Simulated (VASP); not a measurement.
# BeAl3 (C2) in VASP: single point with PBEsol

Aim: the single point of BeAl3 with PBEsol.

Everything below comes from runs of VASP 6.6.1. Logs are shortened: lines on timing, memory, paths and dates and some standing lists are left out, and cuts for length are marked.

### 1 The cell of the first run

It takes space group C2 (No. 5, monoclinic). The conventional cell has a = 8.955 Å, b = 3.875 Å, c = 4.006 Å, α = 90.00°, β = 112.71°, γ = 90.00°. Be (site symmetry 2) has 12 Al at 2.70 to 2.98 Å within 3.6 Å. Al (site symmetry 1) has 8 Al at 2.73 to 2.97 Å and 4 Be at 2.76 to 2.98 Å within 3.6 Å. Al (site symmetry 2) has 4 Be at 2.70 to 2.88 Å and 8 Al at 2.73 to 2.97 Å within 3.6 Å.

### 2 Single point, PBEsol (strained and its atoms moved)

File INCAR:

```
PREC = Accurate
ENCUT = 520
EDIFF = 1E-7
ISMEAR = 0
SIGMA = 0.1
LREAL = F
LASPH = T
NELM = 100
ALGO = Normal
ISIF = 2
LWAVE = F
LCHARG = F
GGA = PS
NBANDS = 14
```

File KPOINTS:

```
regular mesh
0
Gamma
  14 14 14
```

File POSCAR:

```
BeAl3
1.0
   -1.8672505442      1.9372578349      4.0693810799
    2.1364208270     -1.9372578349      4.2051013870
    1.8672505442      1.9372578349     -4.0693810799
Be Al
1 3
Direct
   -0.0166635453      0.0000000000     -0.0166635453
    0.7442287244      0.2528996094      0.5081846886
    0.2552850792      0.7471003906      0.4913291150
    0.5171497417      0.5000000000      0.0171497417
```

Potentials or basis: VASP PAW PBE potentials, release 64 (Be, Al).

The run is started by

```console
> cat potpaw_PBE.64/Be/POTCAR potpaw_PBE.64/Al/POTCAR > POTCAR
> mpirun -np 1 vasp_std > vasp.out
```

OUTCAR:

```text
PREC = Accurate
   ENCUT = 520
   EDIFF = 1E-7
   ISMEAR = 0
   LREAL = F
   LASPH = T
   NELM = 100
   ISIF = 2
   GGA = PS

 ion  position               nearest neighbor table
   1  0.983  0.000  0.983-   4 2.70   4 2.70   3 2.76   2 2.76   2 2.84   3 2.84   3 2.85   2 2.85

   2  0.744  0.253  0.508-   4 2.73   3 2.74   3 2.74   1 2.76   4 2.82   3 2.83   3 2.83   1 2.84
                             1 2.85   4 2.91   4 2.97
   3  0.255  0.747  0.491-   4 2.73   2 2.74   2 2.74   1 2.76   4 2.82   2 2.83   2 2.83   1 2.84
                             1 2.85   4 2.91   4 2.97
   4  0.517  0.500  0.017-   1 2.70   1 2.70   3 2.73   2 2.73   2 2.82   3 2.82   2 2.91   3 2.91
                             3 2.97   2 2.97

  LATTYP: Found a base centered monoclinic cell.
 ALAT       =     8.9546606788
 B/A-ratio  =     0.4326814615
 C/A-ratio  =     0.4473615744
 COS(beta)  =    -0.3860135093

  Lattice vectors:

 A1 = (  -1.8672505442,   1.9372578349,   4.0693810799)
 A2 = (  -1.8672505442,  -1.9372578349,   4.0693810799)
 A3 = (   4.0036713712,   0.0000000000,   0.1357203071)

Analysis of symmetry for initial positions (statically):
=====================================================================
 Subroutine PRICEL returns:
 Original cell was already a primitive cell.

 Routine SETGRP: Setting up the symmetry group for a
 base centered monoclinic supercell.

 Subroutine GETGRP returns: Found  2 space group operations
 (whereof  2 operations were pure point group operations)
 out of a pool of  4 trial point group operations.

The static configuration has the point symmetry C_2 .

Analysis of symmetry for dynamics (positions and initial velocities):
=====================================================================
 Subroutine PRICEL returns:
 Original cell was already a primitive cell.

 Routine SETGRP: Setting up the symmetry group for a
 base centered monoclinic supercell.

 Subroutine GETGRP returns: Found  2 space group operations
 (whereof  2 operations were pure point group operations)
 out of a pool of  4 trial point group operations.

The dynamic configuration has the point symmetry C_2 .

 Subroutine INISYM returns: Found  2 space group operations
 (whereof  2 operations are pure point group operations),
 and found     1 'primitive' translations

----------------------------------------------------------------------------------------

                                     Primitive cell

  volume of cell :      64.1073

  direct lattice vectors                    reciprocal lattice vectors
    -1.867250544  1.937257835  4.069381080    -0.004101330  0.258096775  0.120986897
     2.136420827 -1.937257835  4.205101387     0.245945155  0.000000000  0.112852843
     1.867250544  1.937257835 -4.069381080     0.250046486  0.258096775 -0.008134054

  length of vectors
     4.878468498  5.099033197  4.878468498     0.285076473  0.270600783  0.359448680

  position of ions in fractional coordinates (direct lattice)
     0.983336455  0.000000000  0.983336455
     0.744228724  0.252899609  0.508184689
     0.255285079  0.747100391  0.491329115
     0.517149742  0.500000000  0.017149742

  ion indices of the primitive-cell ions
   primitive index   ion index
                 1           1
                 2           2
                 3           3
                 4           4

----------------------------------------------------------------------------------------

 KPOINTS: regular mesh

Automatic generation of k-mesh.
 Grid dimensions read from file:
 generate k-points for:   14   14   14

 Generating k-lattice:

  Cartesian coordinates                     Fractional coordinates (reciprocal lattice)
    -0.000292952  0.018435484  0.008641921     0.071428571  0.000000000 -0.000000000
     0.017567511  0.000000000  0.008060917     0.000000000  0.071428571  0.000000000
     0.017860463  0.018435484 -0.000581004    -0.000000000  0.000000000  0.071428571

  Length of vectors
     0.020362605  0.019328627  0.025674906

  Shift w.r.t. Gamma in fractional coordinates (k-lattice)
     0.000000000  0.000000000  0.000000000

 Subroutine IBZKPT returns following result:
 ===========================================

 Found    744 irreducible k-points:

 Following reciprocal coordinates:
            Coordinates               Weight
  0.000000  0.000000  0.000000      1.000000
  0.071429  0.000000  0.000000      4.000000
  0.142857  0.000000 -0.000000      4.000000
  0.214286  0.000000  0.000000      4.000000
  0.285714  0.000000  0.000000      4.000000
  0.357143 -0.000000  0.000000      4.000000
[... 16 lines left out ...]
  0.000000  0.142857  0.000000      2.000000
  0.071429  0.142857  0.000000      4.000000
 [... further k-points ...]
   k-points           NKPTS =    744   k-points in BZ     NKDIM =    744   number of bands    NBANDS=     14
   number of dos      NEDOS =    301   number of ions     NIONS =      4
   total plane-waves  NPLWV =  51840
   dimension x,y,z NGX =    36 NGY =   40 NGZ =   36
   dimension x,y,z NGXF=    72 NGYF=   80 NGZF=   72
   ions per type =               1   3
   NGX,Y,Z   is equivalent  to a cutoff of  12.27, 13.04, 12.27 a.u.
   NGXF,Y,Z  is equivalent  to a cutoff of  24.54, 26.08, 24.54 a.u.
 SYSTEM =  unknown system
   PREC   = accura    normal or accurate (medium, high low for compatibility)
   ISTART =      0    job   : 0-new  1-cont  2-samecut
   ICHARG =      2    charge: 1-file 2-atom 10-const
   ISPIN  =      1    spin polarized calculation?
   LNONCOLLINEAR =      F non collinear calculations
   LSORBIT =      F    spin-orbit coupling
   LASPH  =      T    aspherical Exc in radial PAW
   ENCUT  =  520.0 eV  38.22 Ry    6.18 a.u.   9.07  9.48  9.07*2*pi/ulx,y,z
   NELM   =    100;   NELMIN=  2; NELMDL= -5     # of ELM steps
   EDIFF  = 0.1E-06   stopping-criterion for ELM
   LREAL  =      F    real-space projection
   EDIFFG = 0.1E-05   stopping-criterion for IOM
   NSW    =      0    number of steps for IOM
   IBRION =     -1    ionic relax: 0-MD 1-quasi-New 2-CG
   NFREE  =      0    steps in history (QN), initial steepest desc. (CG)
   ISIF   =      2    stress and relaxation
   ISYM   =      2    0-nonsym 1-usesym 2-fastsym
   POTIM  = 0.5000    time-step for ionic-motion
   TEBEG  =    0.0;   TEEND  =   0.0 temperature during run
   PSTRESS=    0.0 pullay stress
   NELECT =      11.0000    total number of electrons
   NUPDOWN=      -1.0000    fix difference up-down
   EMIN   =  10.00;   EMAX   =-10.00  energy-range for DOS
   EFERMI =   0.00;   METHOD = LEGACY
   ISMEAR =     0;   SIGMA  =   0.10  broadening in eV -4-tet -1-fermi 0-gaus
   EFERMI_NEDOS =   21; number of points for ismear=-14 and -15
   IALGO  =     38    algorithm
   IMIX   =      4    mixing-type and parameters
     AMIX     =   0.40;   BMIX     =  1.00
     AMIX_MAG =   1.60;   BMIX_MAG =  1.00
  volume/ion in A,a.u.               =      16.03       108.15
  Fermi-wavevector in a.u.,A,eV,Ry     =   0.909711  1.719104 11.259818  0.827573
  Thomas-Fermi vector in A             =   2.033787
   LORBIT       =      0    0 simple, 1 ext, 2 COOP (PROOUT), +10 PAW based schemes
   GGA     = PS    functional components
   LHFCALC =     F    Hartree Fock is set to
   AEXX    =    0.0000 exact exchange contribution
   IVDW    =     0    specifies the selected vdW correction
   LEPSILON=     F    determine dielectric tensor
   LRPA    =     F    only Hartree local field effects (RPA)
 non-spin polarized calculation
 Gauss-broadening in eV      SIGMA  =   0.10
  energy-cutoff  :      520.00
  volume of cell :       64.11
 maximum number of plane-waves:      1745
   NGX = 19   NGY = 19   NGZ = 19

 number of electron      11.0000000 magnetization

 Free energy of the ion-electron system (eV)
  ---------------------------------------------------
  ext. energy  EPLUGINS =         0.00000000
  ---------------------------------------------------
  free energy    TOTEN  =       -15.40177048 eV

  energy without entropy =      -15.39421280  energy(sigma->0) =      -15.39799164

 E-fermi :   6.7451     XC(G=0):  -9.9243

 val. band max:        6.7447492530   @ k =   0.0714   0.0714   0.0000
 cond. band min:       6.7462496560   @ k =  -0.4286   0.5000   0.4286
 fundamental gap:      0.0015004030
 Fermi energy:         6.7450611671

 k-point     1 :       0.0000    0.0000    0.0000
  band No.  band energies     occupation
      1      -3.7529      2.00000
      2       3.8235      2.00000
      3       5.3333      2.00000
      4       6.1207      2.00000
      5       6.1363      2.00000
      6       6.7790      0.63095
      7       6.7967      0.46516
      8       7.3919      0.00000
      9       8.1693      0.00000
     10       8.8198      0.00000
     11       9.4452      0.00000
     12      13.1142      0.00000
     13      13.2267      0.00000
     14      13.5785      0.00000

 k-point     2 :       0.0714    0.0000    0.0000
  band No.  band energies     occupation
      1      -3.6939      2.00000
      2       3.6817      2.00000
      3       5.5496      2.00000
      4       5.8562      2.00000
      5       5.9202      2.00000
      6       6.4290      1.99999
      7       6.4692      1.99990
      8       7.6828      0.00000
      9       8.4409      0.00000
     10       9.3680      0.00000
     11       9.9261      0.00000
     12      12.1703      0.00000
     13      12.8681      0.00000
     14      14.7091      0.00000
[... 343 lines left out ...]
      1      -3.5403      2.00000
      2       3.5298      2.00000
      3       3.7954      2.00000
      4       5.6866      2.00000
      5       6.0896      2.00000
      6       6.4951      1.99959
      7       7.4881      0.00000
      8       8.3072      0.00000
      9       9.1452      0.00000
     10       9.8230      0.00000
     11      10.2897      0.00000
     12      11.2119      0.00000
     13      12.5325      0.00000
     14      15.6389      0.00000

 k-point    24 :       0.0714    0.1429    0.0000
  band No.  band energies     occupation
      1      -3.4453      2.00000
      2       3.1222      2.00000
      3       3.6417      2.00000
      4       5.5369      2.00000
      5       6.2141      2.00000
      6       6.6442      1.84640
      7       7.2110      0.00000
      8       8.8484      0.00000
      9       9.4614      0.00000
     10      10.1438      0.00000
     11      10.4480      0.00000
     12      10.8520      0.00000
     13      13.1561      0.00000
     14      15.2981      0.00000

 [... further k-points ...]
[... 5 lines left out ...]
  --------------------------------------------------------------------------------------
  -------------------------------------------------------------------------------------
  Total       -2.6165271     -2.3837393     -3.4900055     -0.0000000      0.0000000     -0.6977252
  in kB      -65.3925543    -59.5746945    -87.2226301     -0.0000000      0.0000000    -17.4376300
  external PRESSURE =     -70.7299596 kB  Pullay stress =       0.0000000 kB

 VOLUME and BASIS-vectors are now :
 -----------------------------------------------------------------------------
  energy-cutoff  :      520.00
  volume of cell :       64.11
      direct lattice vectors                 reciprocal lattice vectors
    -1.867250544  1.937257835  4.069381080    -0.004101330  0.258096775  0.120986897
     2.136420827 -1.937257835  4.205101387     0.245945155  0.000000000  0.112852843
     1.867250544  1.937257835 -4.069381080     0.250046486  0.258096775 -0.008134054

 POSITION                                       TOTAL-FORCE (eV/Angst)
 -----------------------------------------------------------------------------------
      0.00000      3.80995      0.00000         0.000000      0.133589     -0.000000
      0.09955      1.93632      2.02402        -0.429597      0.055833      0.083543
      2.03687     -0.00094      2.18108         0.429597      0.055833     -0.083543
      0.13459      0.06645      4.13724         0.000000     -0.245255     -0.000000
 -----------------------------------------------------------------------------------
    total drift:                               -0.000000     -0.000012     -0.000000

  FREE ENERGIE OF THE ION-ELECTRON SYSTEM (eV)
  ---------------------------------------------------
  free  energy   TOTEN  =       -15.4017704791 eV

  energy  without entropy=      -15.3942128014  energy(sigma->0) =      -15.39799164
```

It took 9.3 min on 1 thread of Intel Xeon Platinum 8259CL at 2.50GHz (Skylake/Cascade Lake), shared host; peak memory 0.67 GiB.

What came out:

- Free energy: -15.4018 eV
- Pressure: -7.1 GPa
- Largest force: 0.441 eV/Å
- Band gap on the k mesh: zero (an odd number of electrons rules out a gap without spin polarisation)

Forces in eV/Å, atoms in the order of the input:
```
Be   0.000  0.134  0.000
Al  -0.430  0.056  0.084
Al   0.430  0.056 -0.084
Al   0.000 -0.245  0.000
```

Caveat: the cell differs from its parent crystal (strained and its atoms moved); the cell stands under tension; the PAW data sets were made with another functional, which shifts forces and pressure a little.
